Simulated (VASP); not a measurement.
Crystal: Cd3Se2S.

```xyz
12
Lattice="4.1603 0.0000 0.0000 -2.0801 3.6029 0.0000 0.0000 0.0000 20.2971" Properties=species:S:1:pos:R:3 pbc="T T T"
Cd    2.0801    1.2010    3.3844
Cd    2.0801    1.2010   10.1501
Cd    2.0801    1.2010   16.9158
Cd    0.0000    2.4019    0.0015
Cd    0.0000    2.4019    6.7672
Cd    0.0000    2.4019   13.5329
Se    2.0801    1.2010    5.9320
Se    2.0801    1.2010   12.6977
Se    0.0000    2.4019    2.5491
Se    0.0000    2.4019   16.0805
S     2.0801    1.2010   19.4634
S     0.0000    2.4019    9.3148
```

- Program: VASP 6.6.1
- Task: relaxation of cell and atoms
- Functional: PBE
- Potentials or basis: VASP PAW PBE potentials, release 64 (Cd, Se, S)
- Cutoff: 600 eV
- k mesh: 6 × 6 × 1
- Occupations: gaussian, width 0.1 eV
- Spin: no spin polarisation

At the start: pressure 7.8 GPa; volume 25.35 Å³/atom.

Task: Where does the relaxation end?

Result: Over 9 steps the energy falls by 81.0 meV/atom and the volume is 28.62 Å³/atom (+12.9 %); space group P6_3mc (No. 186, to 0.1 Å) before and after.

Step by step:
| step | energy change (eV) | largest force (eV/Å) | pressure (GPa) | volume (Å³) |
| --- | --- | --- | --- | --- |
| 1 | 0.0000 | 0.6662 | 7.82 | 304.23 |
| 2 | -0.8006 | 0.2492 | -2.11 | 362.01 |
| 3 | -0.9128 | 0.3387 | -0.08 | 344.84 |
| 4 | -0.9127 | 0.3338 | -0.20 | 345.69 |
| 5 | -0.9327 | 0.2528 | -0.15 | 345.27 |
| 6 | -0.9633 | 0.1832 | -0.03 | 343.99 |
| 7 | -0.9639 | 0.1880 | 0.00 | 343.77 |
| 8 | -0.9707 | 0.0719 | 0.00 | 343.55 |
| 9 | -0.9715 | 0.0175 | 0.01 | 343.44 |

Final structure:
```
CELL_PARAMETERS angstrom
4.32584 0.00000 0.00000
-2.16292 3.74628 0.00000
0.00000 0.00000 21.19262
ATOMIC_POSITIONS crystal
Cd 0.66667 0.33333 0.16690
Cd 0.66667 0.33333 0.49561
Cd 0.66667 0.33333 0.83804
Cd 0.33333 0.66667 0.99561
Cd 0.33333 0.66667 0.33804
Cd 0.33333 0.66667 0.66690
Se 0.66667 0.33333 0.29384
Se 0.66667 0.33333 0.62287
Se 0.33333 0.66667 0.12287
Se 0.33333 0.66667 0.79384
S 0.66667 0.33333 0.95974
S 0.33333 0.66667 0.45974
```

Timing: the PBE cell relaxation behind this (12 atoms in its input) took 28 min (wall time) on one MPI rank of Intel Xeon 8481C. The command was `mpirun -np 1 vasp_std > vasp.out`. The host was shared, so the time is rough.
